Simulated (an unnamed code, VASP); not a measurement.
# One calculation of ZnClF, two programs

The input INCAR:

```
SYSTEM = ZnClF
ALGO = Normal
DIPOL = 0.5 0.5 0.317
EDIFF = 1E-7
ENCUT = 520
IDIPOL = 3
ISIF = 2
ISMEAR = 0
LASPH = .TRUE.
LCHARG = .FALSE.
LDIPOL = .TRUE.
LREAL = .FALSE.
LWAVE = .FALSE.
NBANDS = 20
NELM = 60
PREC = Accurate
SIGMA = 0.01
```

File KPOINTS:

```
k-points
0
G
  12 12 1
  0 0 0
```

POSCAR

```
ZnClF
1.0
    3.3527207072      0.0000000000      0.0000000000
   -1.6763603536      2.9035413042      0.0000000000
    0.0000000000      0.0000000000     28.3494234352
Zn F Cl
1 1 1
Direct
    0.0000000000      0.0000000000      0.3235355701
    0.3333333333      0.6666666667      0.3551859810
    0.6666666667      0.3333333333      0.2736787706
```

Input for the unnamed code:

```yaml
crystal:
  lattice:
    - [3.3527207072, 0.0, 0.0]
    - [-1.6763603536, 2.9035413042, 0.0]
    - [0.0, 0.0, 28.3494234352]
  atoms:
    - { symbol: Zn, position: [0.0, 0.0, 0.3235355701] }
    - { symbol: F, position: [0.3333333333, 0.6666666667, 0.355185981] }
    - { symbol: Cl, position: [0.6666666667, 0.3333333333, 0.2736787706] }
  periodic: [true, true, false]
kpoints:
  mp_grid: { grid: [12, 12, 1] }
  band_path:
    path: [[0.0, 0.0, 0.0], [0.5, 0.0, 0.0], [0.3333333333, 0.3333333333, 0.0]]
    npoints: 1
hamiltonian:
  xc: lda
scf:
  occupations: { method: fixed }
  n_extra_bands: 4
output:
  forces: true
  stress: true
  eigenvalues: true
```

Alike in both runs: task single point; functional LDA; k mesh 12 × 12 × 1; no spin polarisation.

|  | VASP | unnamed code |
| --- | --- | --- |
| version | VASP 6.6.1 | unnamed code |
| potentials or method | VASP PAW LDA potentials, release 64 (Zn, F, Cl) | plane waves, PAW |
| plane-wave cutoff (eV) | 520 | 420 |
| occupations | gaussian, width 0.01 eV | fixed |
| valence electrons in the cell | 26 | 26 |

The unnamed code gave:

| Property | Result |
| --- | --- |
| gap on the k mesh at the Fermi level (eV) | 3.29 |
| rms of the force components (eV/Å) | 0.164 |

Task: Estimate VASP's values.

Result: gap on the k mesh at the Fermi level (eV): 3.28; rms of the force components (eV/Å): 0.150.

LDA's correlation is that of Perdew and Zunger in VASP and of Perdew and Wang (1992) in the unnamed code. Atom by atom the forces differ by 0.016 eV/Å (rms over components).

Time and hardware:

|  | unnamed code | VASP |
| --- | --- | --- |
| wall time | 2.3 s | not given |
| run on | 4 threads | 1 core |
| processor | Intel Xeon 6975P-C (Granite Rapids) | Intel Xeon Platinum 8259CL (Skylake/Cascade Lake) |
| launch command | `dft run input.yaml --threads 4 --pin off --max-ram 5529MiB --backend cpu --events-out ev --progress --plain --runs-dir out` | `mpirun -np 1 vasp_std > vasp.out` |

Each time is that of a single run on a shared host, so it is rough. A run may also have computed things that aren't shown. The unnamed code was a development build. These times show the scale of the cost.
